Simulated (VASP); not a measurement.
A run of VASP 6.6.1 is set up as follows.

INCAR

```
PREC = Accurate
ENCUT = 520
EDIFF = 1E-6
ISMEAR = 0
SIGMA = 0.1
LREAL = False
LASPH = True
NELM = 100
ALGO = Normal
ISIF = 2
LWAVE = False
LCHARG = False
GGA = PE
NBANDS = 12
```

File KPOINTS:

```
regular mesh
0
Gamma
  8 8 8
```

File POSCAR:

```
BO
1.0
    0.0000000000      3.1990557049      2.2092530285
    1.2614355295      0.0000000000      2.2092530285
    1.2614355295      3.1990557049      0.0000000000
B O
1 1
Direct
    0.0002202459      0.0002202459      0.9997797541
    0.6664797541      0.6664797541      0.3335202459
```

Potentials or basis: VASP PAW PBE potentials, release 64 (B, O).

Run with:

```sh
$ cat potpaw_PBE.64/B/POTCAR potpaw_PBE.64/O/POTCAR > POTCAR
$ mpirun -np 1 vasp_std > vasp.out
```

**Question.** Estimate the largest force.

**Answer.** 0.030 eV/Å.

**Question.** Estimate the pressure.

**Answer.** 0.1 GPa.

**Question.** Estimate the band gap on the k mesh.

**Answer.** Zero (an odd number of electrons rules out a gap without spin polarisation).

Forces in eV/Å, atoms in the order of the input:
```
B    0.000  0.000 -0.030
O    0.000  0.000  0.030
```

Caveat: the k points lie up to 0.38 Å⁻¹ apart, too coarse for converged energies and pressures of a metal; an odd number of electrons without spin polarisation forces a metal; a magnetic or distorted state may lie lower.

The PBE single point behind this (2 atoms in its input) took 13 s of wall time on one MPI rank of Intel Xeon Platinum 8559C (Emerald Rapids). The host was shared with other jobs.
